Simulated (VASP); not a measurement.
Here is a VASP 6.6.1 calculation.

The input POSCAR:

```
GaN
1.0
    2.9672035366      0.0000000000      0.0000000000
   -1.4836017683      2.5696736409      0.0000000000
    0.0000000000      0.0000000000      5.0329255204
Ga N
2 2
Direct
    0.0000000000      0.0000000000      0.0000000000
    0.0000000000      0.0000000000      0.5000000000
    0.3333333333      0.6666666667      0.2500000000
    0.6666666667      0.3333333333      0.7500000000
```

INCAR.step1

```
SYSTEM = GaN
ALGO = Normal
EDIFF = 1E-4
ENCUT = 520
GGA = PE
ISMEAR = 0
LASPH = .TRUE.
LCHARG = .FALSE.
LREAL = .FALSE.
LWAVE = .TRUE.
NBANDS = 26
NELM = 60
PREC = Accurate
SIGMA = 0.01
```

INCAR.step2

```
SYSTEM = GaN
ALGO = Normal
EDIFF = 1E-6
ENCUT = 520
ISIF = 2
ISMEAR = 0
ISTART = 1
LASPH = .TRUE.
LCHARG = .FALSE.
LMIXTAU = .TRUE.
LREAL = .FALSE.
LWAVE = .FALSE.
METAGGA = R2SCAN
NBANDS = 26
NELM = 60
PREC = Accurate
SIGMA = 0.01
```

The input KPOINTS:

```
k-points
0
G
  12 12 6
  0 0 0
```

Potentials or basis: VASP PAW PBE potentials, release 64 (Ga_d, N).

Command:

```bash
$ cat potpaw_PBE.64/Ga_d/POTCAR potpaw_PBE.64/N/POTCAR > POTCAR
$ cp INCAR.step1 INCAR
$ mpirun -np 1 vasp_std > vasp.out
$ cp INCAR.step2 INCAR
$ mpirun -np 1 vasp_std > vasp.out
```

**Question.** Predict the pressure.

**Answer.** 1.1 GPa.

**Question.** Estimate the band gap on the k mesh.

**Answer.** 1.88 eV (least direct gap 2.27 eV).

Caveat: the PAW data sets were made with another functional, which shifts forces and pressure a little. A k mesh can miss the band edges.

Time and hardware: the r2SCAN single point behind this (4 atoms in its input) needed 3.4 min (wall time) on one MPI rank of Intel Xeon Platinum 8488C (Sapphire Rapids). The host was shared, so the time is rough.
